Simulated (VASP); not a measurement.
# ScAgTe2 (R-3m) in VASP: notebook

Aim: see how the results for ScAgTe2 move with the level of theory and the settings. Levels: r2SCAN, PBE. Tasks: single point.

Program: VASP 6.6.1. These are calculated values, not measurements. Logs are shortened: lines on timing, memory, paths and dates and some standing lists are left out, and cuts for length are marked.

### 1 The cell of the first run

The structure is trigonal, space group R-3m (No. 166). The conventional cell has a = 4.295 Å, b = 4.295 Å, c = 21.429 Å, α = 90.00°, β = 90.00°, γ = 120.00°. Within 4.1 Å of Ag (site symmetry -3m) lie 6 Te at 3.10 Å. Sc (site symmetry -3m) has 6 Te at 3.01 Å within 4.0 Å. Within 4.0 Å of Te (site symmetry 3m) lie 3 Sc at 3.01 Å and 3 Ag at 3.10 Å.

### 2 Single point, r2SCAN (28.52 Å³/atom)

The input, POSCAR:

```
ScAgTe2
1.0
    2.1473116010      1.2397509309      7.1430318481
   -2.1473116010      1.2397509309      7.1430318481
    0.0000000000     -2.4795018618      7.1430318481
Ag Sc Te
1 1 2
Direct
    1.0000000000      0.0000000000      0.0000000000
    0.5000000000      0.5000000000      0.5000000000
    0.2465396917      0.2465396917      0.2465396917
    0.7534603083      0.7534603083      0.7534603083
```

The input, INCAR.step1:

```
  PREC = Accurate
  ENCUT = 520
  ISMEAR = 0
  SIGMA = 0.01
  LREAL = False
  LASPH = True
  NELM = 60
  NBANDS = 25
  GGA = PE
  ALGO = Normal
  EDIFF = 1E-4
  LWAVE = True
  LCHARG = False
```

The input, INCAR.step2:

```
  PREC = Accurate
  ENCUT = 520
  EDIFF = 1E-7
  ISMEAR = 0
  SIGMA = 0.01
  LREAL = False
  LASPH = True
  NELM = 60
  ALGO = Normal
  ISIF = 2
  LWAVE = False
  LCHARG = False
  METAGGA = R2SCAN
  LMIXTAU = True
  NBANDS = 25
  ISTART = 1
```

The input, KPOINTS:

```
regular mesh
0
Gamma
  6 6 6
```

Potentials or basis: VASP PAW PBE potentials, release 64 (Ag, Sc_sv, Te).

Launch:

```bash
> cat potpaw_PBE.64/Ag/POTCAR potpaw_PBE.64/Sc_sv/POTCAR potpaw_PBE.64/Te/POTCAR > POTCAR
> cp INCAR.step1 INCAR
> mpirun -np 1 vasp_std > vasp.out
> cp INCAR.step2 INCAR
> mpirun -np 1 vasp_std > vasp.out
```

OUTCAR:

```text
PREC = Accurate
   ENCUT = 520
   EDIFF = 1E-7
   ISMEAR = 0
   LREAL = False
   LASPH = True
   NELM = 60
   ISIF = 2
   METAGGA = R2SCAN
   ISTART = 1

 ion  position               nearest neighbor table
   1  0.000  0.000  0.000-   4 3.10   4 3.10   3 3.10   3 3.10   4 3.10   3 3.10
   2  0.500  0.500  0.500-   3 3.01   3 3.01   4 3.01   4 3.01   3 3.01   4 3.01
   3  0.247  0.247  0.247-   2 3.01   2 3.01   2 3.01   1 3.10   1 3.10   1 3.10
   4  0.753  0.753  0.753-   2 3.01   2 3.01   2 3.01   1 3.10   1 3.10   1 3.10

  LATTYP: Found a trigonal (rhomboedric) cell.
 ALAT       =     7.5611396936
 COS(alpha) =     0.8386958233

  Lattice vectors:

 A1 = (   2.1473116010,   1.2397509309,   7.1430318481)
 A2 = (  -2.1473116010,   1.2397509309,   7.1430318481)
 A3 = (   0.0000000000,  -2.4795018618,   7.1430318481)

Analysis of symmetry for initial positions (statically):
=====================================================================
 Subroutine PRICEL returns:
 Original cell was already a primitive cell.

 Routine SETGRP: Setting up the symmetry group for a
 trigonal (rhombohedral) supercell.

 Subroutine GETGRP returns: Found 12 space group operations
 (whereof 12 operations were pure point group operations)
 out of a pool of 12 trial point group operations.

The static configuration has the point symmetry D_3d.

Analysis of symmetry for dynamics (positions and initial velocities):
=====================================================================
 Subroutine PRICEL returns:
 Original cell was already a primitive cell.

 Routine SETGRP: Setting up the symmetry group for a
 trigonal (rhombohedral) supercell.

 Subroutine GETGRP returns: Found 12 space group operations
 (whereof 12 operations were pure point group operations)
 out of a pool of 12 trial point group operations.

The dynamic configuration has the point symmetry D_3d.

 Subroutine INISYM returns: Found 12 space group operations
 (whereof 12 operations are pure point group operations),
 and found     1 'primitive' translations

----------------------------------------------------------------------------------------

                                     Primitive cell

  volume of cell :     114.0941

  direct lattice vectors                    reciprocal lattice vectors
     2.147311601  1.239750931  7.143031848     0.232849299  0.134435605  0.046665525
    -2.147311601  1.239750931  7.143031848    -0.232849299  0.134435605  0.046665525
     0.000000000 -2.479501862  7.143031848     0.000000000 -0.268871210  0.046665525

  length of vectors
     7.561139694  7.561139694  7.561139694     0.272890819  0.272890819  0.272890819

  position of ions in fractional coordinates (direct lattice)
     0.000000000  0.000000000  0.000000000
     0.500000000  0.500000000  0.500000000
     0.246539692  0.246539692  0.246539692
     0.753460308  0.753460308  0.753460308

  ion indices of the primitive-cell ions
   primitive index   ion index
                 1           1
                 2           2
                 3           3
                 4           4

----------------------------------------------------------------------------------------

 KPOINTS: regular mesh

Automatic generation of k-mesh.
 Grid dimensions read from file:
 generate k-points for:    6    6    6

 Generating k-lattice:

  Cartesian coordinates                     Fractional coordinates (reciprocal lattice)
     0.038808216  0.022405934  0.007777588     0.166666667  0.000000000  0.000000000
    -0.038808216  0.022405934  0.007777588     0.000000000  0.166666667  0.000000000
     0.000000000 -0.044811868  0.007777588     0.000000000  0.000000000  0.166666667

  Length of vectors
     0.045481803  0.045481803  0.045481803

  Shift w.r.t. Gamma in fractional coordinates (k-lattice)
     0.000000000  0.000000000  0.000000000

 Subroutine IBZKPT returns following result:
 ===========================================

 Found     32 irreducible k-points:

 Following reciprocal coordinates:
            Coordinates               Weight
  0.000000  0.000000  0.000000      1.000000
  0.166667  0.000000  0.000000      6.000000
  0.333333  0.000000  0.000000      6.000000
  0.500000  0.000000 -0.000000      3.000000
  0.166667  0.166667  0.000000      6.000000
  0.333333  0.166667  0.000000     12.000000
[... 16 lines left out ...]
  0.500000  0.500000  0.166667      6.000000
 -0.333333  0.500000  0.166667     12.000000
 [... further k-points ...]
   k-points           NKPTS =     32   k-points in BZ     NKDIM =     32   number of bands    NBANDS=     25
   number of dos      NEDOS =    301   number of ions     NIONS =      4
   total plane-waves  NPLWV = 175616
   dimension x,y,z NGX =    56 NGY =   56 NGZ =   56
   dimension x,y,z NGXF=   112 NGYF=  112 NGZF=  112
   ions per type =               1   1   2
   NGX,Y,Z   is equivalent  to a cutoff of  12.31, 12.31, 12.31 a.u.
[... 62 lines left out ...]
 cond. band min:       5.8397355261   @ k =   0.5000   0.5000   0.0000
 fundamental gap:      0.7312916714
 Fermi energy:         5.2401439597

 k-point     1 :       0.0000    0.0000    0.0000
  band No.  band energies     occupation
      1     -47.5922      2.00000
      2     -25.2140      2.00000
      3     -25.1973      2.00000
      4     -25.1973      2.00000
      5      -6.8249      2.00000
      6      -5.8379      2.00000
[... 17 lines left out ...]
     24       8.8432      0.00000
     25      10.7721      0.00000

 k-point     2 :       0.1667    0.0000    0.0000
  band No.  band energies     occupation
      1     -47.5920      2.00000
      2     -25.2129      2.00000
      3     -25.2024      2.00000
      4     -25.1985      2.00000
      5      -6.6322      2.00000
      6      -5.7979      2.00000
[... 17 lines left out ...]
     24       9.7340      0.00000
     25      11.0555      0.00000

 k-point     3 :       0.3333    0.0000    0.0000
  band No.  band energies     occupation
      1     -47.5915      2.00000
      2     -25.2126      2.00000
      3     -25.2103      2.00000
      4     -25.2007      2.00000
      5      -6.1757      2.00000
      6      -5.7218      2.00000
[... 17 lines left out ...]
     24       9.8361      0.00000
     25      10.9124      0.00000

 k-point     4 :       0.5000    0.0000   -0.0000
  band No.  band energies     occupation
      1     -47.5912      2.00000
      2     -25.2174      2.00000
      3     -25.2093      2.00000
      4     -25.2019      2.00000
      5      -5.8046      2.00000
      6      -5.7839      2.00000
[... 17 lines left out ...]
     24       9.3434      0.00000
     25      10.9097      0.00000

 k-point     5 :       0.1667    0.1667    0.0000
  band No.  band energies     occupation
      1     -47.5920      2.00000
      2     -25.2129      2.00000
      3     -25.2024      2.00000
      4     -25.1985      2.00000
      5      -6.6158      2.00000
      6      -5.8228      2.00000
[... 17 lines left out ...]
     24       9.7401      0.00000
     25      10.8297      0.00000

 k-point     6 :       0.3333    0.1667    0.0000
  band No.  band energies     occupation
      1     -47.5916      2.00000
      2     -25.2112      2.00000
      3     -25.2089      2.00000
      4     -25.2011      2.00000
      5      -6.2809      2.00000
      6      -5.7668      2.00000
[... 17 lines left out ...]
     24      10.5421      0.00000
     25      10.9193      0.00000
[... 393 lines left out ...]
 k-point    21 :      -0.3333    0.3333    0.1667
  band No.  band energies     occupation
      1     -47.5912      2.00000
      2     -25.2147      2.00000
      3     -25.2094      2.00000
      4     -25.2044      2.00000
      5      -5.8442      2.00000
      6      -5.7440      2.00000
[... 17 lines left out ...]
     24       9.7531      0.00000
     25      10.8690      0.00000

 k-point    22 :      -0.1667    0.3333    0.1667
  band No.  band energies     occupation
      1     -47.5912      2.00000
      2     -25.2147      2.00000
      3     -25.2094      2.00000
      4     -25.2044      2.00000
      5      -5.8850      2.00000
      6      -5.7045      2.00000
[... 17 lines left out ...]
     24       9.5673      0.00000
     25      11.2035      0.00000

 k-point    23 :       0.5000    0.5000    0.1667
  band No.  band energies     occupation
      1     -47.5915      2.00000
      2     -25.2126      2.00000
      3     -25.2103      2.00000
      4     -25.2007      2.00000
      5      -6.0429      2.00000
      6      -5.8695      2.00000
[... 17 lines left out ...]
     24       9.4557      0.00000
     25      11.1536      0.00000

 k-point    24 :      -0.3333    0.5000    0.1667
  band No.  band energies     occupation
      1     -47.5912      2.00000
      2     -25.2147      2.00000
      3     -25.2094      2.00000
      4     -25.2044      2.00000
      5      -5.8251      2.00000
      6      -5.7619      2.00000
[... 17 lines left out ...]
     24       9.5019      0.00000
     25      10.7134      0.00000

 [... further k-points ...]
[... 5 lines left out ...]
  --------------------------------------------------------------------------------------
  -------------------------------------------------------------------------------------
  Total       -2.1087663     -2.1087663     -2.0902080      0.0000000      0.0000000      0.0000000
  in kB      -29.6125416    -29.6125416    -29.3519351      0.0000000      0.0000000      0.0000000
  external PRESSURE =     -29.5256728 kB  Pullay stress =       0.0000000 kB

 VOLUME and BASIS-vectors are now :
 -----------------------------------------------------------------------------
  energy-cutoff  :      520.00
  volume of cell :      114.09
      direct lattice vectors                 reciprocal lattice vectors
     2.147311601  1.239750931  7.143031848     0.232849299  0.134435605  0.046665525
    -2.147311601  1.239750931  7.143031848    -0.232849299  0.134435605  0.046665525
     0.000000000 -2.479501862  7.143031848     0.000000000 -0.268871210  0.046665525

 POSITION                                       TOTAL-FORCE (eV/Angst)
 -----------------------------------------------------------------------------------
      0.00000      0.00000      0.00000        -0.000000      0.000000     -0.000000
      0.00000      0.00000     10.71455         0.000000     -0.000000      0.000000
      0.00000      0.00000      5.28312        -0.000000     -0.000000     -0.150479
      0.00000      0.00000     16.14597        -0.000000      0.000000      0.150479
 -----------------------------------------------------------------------------------
    total drift:                               -0.000000     -0.000000      0.000000

  FREE ENERGIE OF THE ION-ELECTRON SYSTEM (eV)
  ---------------------------------------------------
  free  energy   TOTEN  =       -87.0007761596 eV

  energy  without entropy=      -87.0007761596  energy(sigma->0) =      -87.00077616
```

It took 29 min on 1 thread of Intel Xeon Platinum 8259CL at 2.50GHz (Skylake/Cascade Lake), shared host; peak memory 0.52 GiB.

What came out:

* Free energy: -87.0008 eV
* Pressure: -3.0 GPa
* Largest force: 0.150 eV/Å
* Band gap on the k mesh: 0.73 eV (least direct gap 1.21 eV)

Forces in eV/Å, atoms in the order of the input:
```
Ag   0.000  0.000  0.000
Sc   0.000  0.000  0.000
Te   0.000  0.000 -0.150
Te   0.000  0.000  0.150
```

Levels at points of the mesh, in eV from the valence-band top:
```
           k point  band 14  band 15  band 16  band 17  band 18  band 19  band 20  band 21
(0.00, 0.00, 0.00)    -1.55    -0.60    -0.47    -0.47     1.24     1.24     1.32     2.66
(0.50, 0.00, 0.00)    -2.81    -2.18    -1.48    -0.97     0.93     1.81     1.94     2.48
(0.50, 0.50, 0.00)    -2.02    -1.94    -1.37    -1.01     0.73     1.49     1.85     1.95
(0.50, 0.50, 0.50)    -1.91    -1.91     0.00     0.00     1.21     1.21     1.49     2.77
```

Caveat: semilocal functionals underestimate gaps, and a narrow one can read as zero; the PAW data sets were made with another functional, which shifts forces and pressure a little; spin-orbit coupling is left out, which moves the levels of the heavy elements. A k mesh can miss the band edges.

### 3 Single point, PBE

This run uses another cell than the first one, of 26.91 Å³/atom.

The input, INCAR:

```
PREC = Accurate
ENCUT = 520
EDIFF = 1E-6
ISMEAR = 0
SIGMA = 0.01
LREAL = False
LASPH = True
NELM = 60
ALGO = Normal
ISIF = 2
LWAVE = False
LCHARG = False
GGA = PE
NBANDS = 25
```

The input, KPOINTS:

```
Automatic mesh
0
Gamma
  8 8 8
```

The input, POSCAR:

```
ScAgTe2
1.0
    2.1060068624      1.2159036289      7.0056316388
   -2.1060068624      1.2159036289      7.0056316388
    0.0000000000     -2.4318072578      7.0056316388
Ag Sc Te
1 1 2
Direct
    1.0000000000      0.0000000000      0.0000000000
    0.5000000000      0.5000000000      0.5000000000
    0.2465396917      0.2465396917      0.2465396917
    0.7534603083      0.7534603083      0.7534603083
```

Potentials or basis: VASP PAW PBE potentials, release 64 (Ag, Sc_sv, Te).

Launch:

```bash
> cat potpaw_PBE.64/Ag/POTCAR potpaw_PBE.64/Sc_sv/POTCAR potpaw_PBE.64/Te/POTCAR > POTCAR
> mpirun -np 1 vasp_std > vasp.out
```

Run time: 9.3 min. Hardware: 1 thread of Intel Xeon Platinum 8259CL at 2.50GHz (Skylake/Cascade Lake), shared host; peak memory 0.52 GiB.

The run converged. Its results:

| Item | Value |
| --- | --- |
| Free energy | -18.1158 eV |
| Pressure | 0.4 GPa |
| Largest force | 0.073 eV/Å |
| Band gap on the k mesh | 0.29 eV (least direct gap 0.84 eV) |

Forces on the atoms (eV/Å):
```
Ag   0.000  0.000  0.000
Sc   0.000  0.000  0.000
Te   0.000  0.000  0.073
Te   0.000  0.000 -0.073
```

Levels at points of the mesh, in eV from the valence-band top:
| k point | band 15 | band 16 | band 17 | band 18 | band 19 | band 20 |
| --- | --- | --- | --- | --- | --- | --- |
| (0.00, 0.00, 0.00) | -0.67 | -0.51 | -0.51 | 0.87 | 0.87 | 0.92 |
| (0.50, 0.00, 0.00) | -2.35 | -1.59 | -1.01 | 0.52 | 1.51 | 1.62 |
| (0.50, 0.50, 0.00) | -2.08 | -1.47 | -1.12 | 0.29 | 1.06 | 1.53 |
| (0.50, 0.50, 0.50) | -2.05 | 0.00 | 0.00 | 0.84 | 0.84 | 1.11 |

Caveat: semilocal functionals underestimate gaps, and a narrow one can read as zero; spin-orbit coupling is left out, which moves the levels of the heavy elements. A k mesh can miss the band edges.

### 4 Single point, r2SCAN

This run uses another cell than the first one, of 26.91 Å³/atom.

POSCAR is that of step 3.

The input, INCAR.step1:

```
SYSTEM = ScAgTe2
PREC = Accurate ; ENCUT = 520
ISMEAR = 0 ; SIGMA = 0.01
LREAL = .False. ; LASPH = .True.
NELM = 60 ; NBANDS = 25
GGA = PE ; ALGO = Normal
EDIFF = 1E-4 ; LWAVE = .True.
LCHARG = .False.
```

The input, INCAR.step2:

```
SYSTEM = ScAgTe2
PREC = Accurate ; ENCUT = 520
EDIFF = 1E-6 ; ISMEAR = 0
SIGMA = 0.01 ; LREAL = .False.
LASPH = .True. ; NELM = 60
ALGO = Normal ; ISIF = 2
LWAVE = .False. ; LCHARG = .False.
METAGGA = R2SCAN ; LMIXTAU = .True.
NBANDS = 25 ; ISTART = 1
```

The input, KPOINTS:

```
Automatic mesh
0
Gamma
  8 8 8
  0 0 0
```

Launch:

```bash
> cat potpaw_PBE.64/Ag/POTCAR potpaw_PBE.64/Sc_sv/POTCAR potpaw_PBE.64/Te/POTCAR > POTCAR
> cp INCAR.step1 INCAR
> mpirun -np 1 vasp_std > vasp.out
> cp INCAR.step2 INCAR
> mpirun -np 1 vasp_std > vasp.out
```

Wall time 39 min (1 thread of Intel Xeon Platinum 8259CL at 2.50GHz (Skylake/Cascade Lake), shared host); peak memory 0.59 GiB.

The run converged. Its results:

```yaml
Free_energy: -87.0670 eV
Pressure: 0.1 GPa
Largest_force: 0.037 eV/Å
Band_gap_on_the_k_mesh: 0.62 eV (least direct gap 1.16 eV)
```

Forces on the atoms (eV/Å):
```
Ag   0.000  0.000  0.000
Sc   0.000  0.000  0.000
Te   0.000  0.000  0.037
Te   0.000  0.000 -0.037
```

Levels at points of the mesh, in eV from the valence-band top:
| k point | band 15 | band 16 | band 17 | band 18 | band 19 | band 20 |
| --- | --- | --- | --- | --- | --- | --- |
| (0.00, 0.00, 0.00) | -0.68 | -0.54 | -0.54 | 1.19 | 1.19 | 1.29 |
| (0.50, 0.00, 0.00) | -2.41 | -1.57 | -1.04 | 0.85 | 1.84 | 1.98 |
| (0.50, 0.50, 0.00) | -2.13 | -1.49 | -1.09 | 0.62 | 1.49 | 1.88 |
| (0.50, 0.50, 0.50) | -2.11 | 0.00 | 0.00 | 1.16 | 1.16 | 1.48 |

Caveat: semilocal functionals underestimate gaps, and a narrow one can read as zero; the PAW data sets were made with another functional, which shifts forces and pressure a little; spin-orbit coupling is left out, which moves the levels of the heavy elements.

### 5 Summary

```csv
level,cell,k mesh,gap on the mesh (eV),pressure (GPa),largest force (eV/Å)
r2SCAN,"a = 7.561 Å, angles 33.0°, 4 atoms",6 × 6 × 6,0.73,-3.0,0.15
PBE,"a = 7.416 Å, angles 33.0°, 4 atoms",8 × 8 × 8,0.29,0.4,0.07
r2SCAN,"a = 7.416 Å, angles 33.0°, 4 atoms",8 × 8 × 8,0.62,0.1,0.04
```

Alike in all rows: task single point; potentials or basis VASP PAW PBE potentials, release 64 (Ag, Sc_sv, Te); no spin polarisation; cutoff (eV) 520; smearing gaussian 0.01 eV.

Caveats: semilocal functionals underestimate gaps, and a narrow one can read as zero; spin-orbit coupling is left out, which moves the levels of the heavy elements; the PAW data sets were made with another functional, which shifts forces and pressure a little (at least some runs).

Total energies depend on the potentials used, so only differences within one code and one set of settings carry meaning.
